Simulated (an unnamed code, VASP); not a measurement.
## AgPd2: VASP beside the unnamed code

```
Ag Pd
1.0
     1.40636    0.81196    7.01115
    -1.40636    0.81196    7.01115
     0.00000   -1.62393    7.01115
Ag Pd
1 2
Direct
  0.00000 0.00000 0.00000
  0.77856 0.77856 0.77856
  0.22144 0.22144 0.22144
```

Alike in both runs: functional PBE; k mesh 6 × 6 × 6; occupations gaussian, width 0.1 eV; no spin polarisation.

The unnamed code relaxed the structure, and its values are those at the end. VASP's run is a single point on that final structure, the one shown.

|  | VASP | unnamed code |
| --- | --- | --- |
| version | VASP 6.6.1 | unnamed code |
| potentials or method | VASP PAW PBE potentials, release 64 (Ag, Pd) | scalar-relativistic, plane waves, PAW |
| plane-wave cutoff (eV) | 520 | 420 |
| valence electrons in the cell | 31 | 55 |

The unnamed code gave:

```
gap on the k mesh at the Fermi level (eV) : none
pressure (GPa)                            : 0.1
```

Q: What did VASP give for the same quantities?

A: gap on the k mesh at the Fermi level (eV): none; pressure (GPa): -0.1.

A gap of «none» marks a metal or a gap that the smearing closes. VASP's potentials hold 31 valence electrons a cell and the unnamed code's 55, so a difference there can come from the potentials and not from the codes.

The k mesh is coarse, so the values compare programs but aren't converged.

How long it took:

- unnamed code: 23 s of wall time on 1 thread of an Intel Xeon 6975P-C (Granite Rapids), started by `dft run input.yaml --threads 1 --pin off --max-ram 2560MiB --backend cpu --events-out ev --progress --plain --runs-dir out`.

Each time is that of a single run on a host shared with other jobs, which can slow it. The unnamed code's time covers its whole relaxation, of 17 steps. The unnamed code was a development build.
